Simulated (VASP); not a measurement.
A run of VASP 6.6.1:

INCAR

```
PREC = Accurate
ENCUT = 1330
EDIFF = 1E-7
ISMEAR = 0
SIGMA = 0.1
LREAL = False
LASPH = True
NELM = 120
ALGO = Normal
ISIF = 3
LWAVE = False
LCHARG = False
GGA = PE
IBRION = 2
NSW = 90
EDIFFG = -0.04
GGA_COMPAT = False
NELMIN = 4
```

KPOINTS

```
regular mesh
0
Gamma
  4 4 6
```

Contents of POSCAR:

```
C4N
1.0
    3.0913120600     -3.2460922200      0.0000000000
    3.0913120600      3.2460922200      0.0000000000
    0.0000000000      0.0000000000      2.7759038700
C N
4 1
Direct
    0.8105999900      0.1894000100      0.5000000000
    0.1894000100      0.8105999900      0.5000000000
    0.2852000000      0.2852000000      0.0000000000
    0.7148000000      0.7148000000      0.0000000000
    0.0000000000      0.0000000000      0.0000000000
```

Potentials or basis: VASP PAW PBE potentials, release 64 (C_h, N_h).

The run is started by

```console
$ cat potpaw_PBE.64/C_h/POTCAR potpaw_PBE.64/N_h/POTCAR > POTCAR
$ mpirun -np 1 vasp_std > vasp.out
```

Hardware: 1 thread of Intel(R) Xeon(R) Platinum 8375C CPU @ 2.90GHz (Ice Lake), with other jobs on the host.

Q: Estimate the wall time of this run.

A: Wall time 82 min on 1 thread of Intel(R) Xeon(R) Platinum 8375C CPU @ 2.90GHz (Ice Lake), with other jobs on the host, peak memory 0.36 GiB. Counts: scf iterations 566, k points 28, ion steps 64.
